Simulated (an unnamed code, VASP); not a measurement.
## One calculation of MgI2, two programs

Contents of INCAR:

```
SYSTEM = MgI2
  PREC = Accurate
  ENCUT = 520
  EDIFF = 1E-7
  ISMEAR = 0
  SIGMA = 0.1
  LREAL = .False.
  LASPH = .True.
  NELM = 100
  ALGO = Normal
  ISIF = 2
  LWAVE = .False.
  LCHARG = .False.
  GGA = PE
  NBANDS = 15
```

Contents of KPOINTS:

```
regular mesh
0
Gamma
  6 6 6
  0 0 0
```

POSCAR

```
MgI2
1.0
    1.9482097337      1.1247994142      7.5431732010
   -1.9482097337      1.1247994142      7.5431732010
    0.0000000000     -2.2495988283      7.5431732010
Mg I
1 2
Direct
    0.0000000000      0.0000000000      0.0000000000
    0.7484000000      0.7484000000      0.7484000000
    0.5849000000      0.5849000000      0.5849000000
```

Input for the unnamed code:

```yaml
crystal:
  lattice:
    - [1.9482097337, 1.1247994142, 7.543173201]
    - [-1.9482097337, 1.1247994142, 7.543173201]
    - [0.0, -2.2495988283, 7.543173201]
  atoms:
    - { symbol: Mg, position: [0.0, 0.0, 0.0] }
    - { symbol: I, position: [0.7484, 0.7484, 0.7484] }
    - { symbol: I, position: [0.5849, 0.5849, 0.5849] }
basis:
  ecutwfc: 420
kpoints:
  mp_grid: { grid: [6, 6, 6] }
hamiltonian:
  xc: pbe
scf:
  occupations: { method: gaussian, width: 0.1 }
  lower_state_search: "off"
output:
  forces: true
  stress: true
  eigenvalues: true
```

Alike in both runs: task single point; functional PBE; k mesh 6 × 6 × 6; occupations gaussian, width 0.1 eV; no spin polarisation.

```csv
,VASP,unnamed code
version,VASP 6.6.1,unnamed code
potentials or method,"VASP PAW PBE potentials, release 64 (Mg, I)","scalar-relativistic, plane waves, PAW"
plane-wave cutoff (eV),520,420
valence electrons in the cell,16,44
```

|  | VASP | unnamed code | unnamed code less VASP |
| --- | --- | --- | --- |
| gap on the k mesh at the Fermi level (eV) | 2.44 | 2.46 | +0.013 |
| least direct gap on the mesh (eV) | 2.93 | 2.94 | +0.015 |
| pressure (GPa) | 3.4 | 3.5 | +0.06 |
| traceless stress, the component that is largest in VASP (GPa) | -1.97 | -1.97 | -0.005 |
| rms of the force components (eV/Å) | 0.066 | 0.070 | +0.0039 |

Atom by atom the forces differ by 0.004 eV/Å (rms over components). VASP's potentials hold 16 valence electrons a cell and the unnamed code's 44, so a difference there can come from the potentials and not from the codes.

Neither program's run includes spin-orbit coupling.

Time and hardware:

|  | unnamed code | VASP |
| --- | --- | --- |
| wall time | 3.6 s | not given |
| run on | 1 thread | 1 core |
| processor | Intel Xeon 6975P-C (Granite Rapids) | Intel Xeon Platinum 8488C (Sapphire Rapids) |
| launch command | `dft run input.yaml --threads 1 --pin off --max-ram 2560MiB --backend cpu --events-out ev --progress --plain --runs-dir out` | `mpirun -np 1 vasp_std > vasp.out` |

Each time is that of a single run on a shared host, so it is rough. A run may also have computed things that aren't shown. The unnamed code was a development build. These times show the scale of the cost.
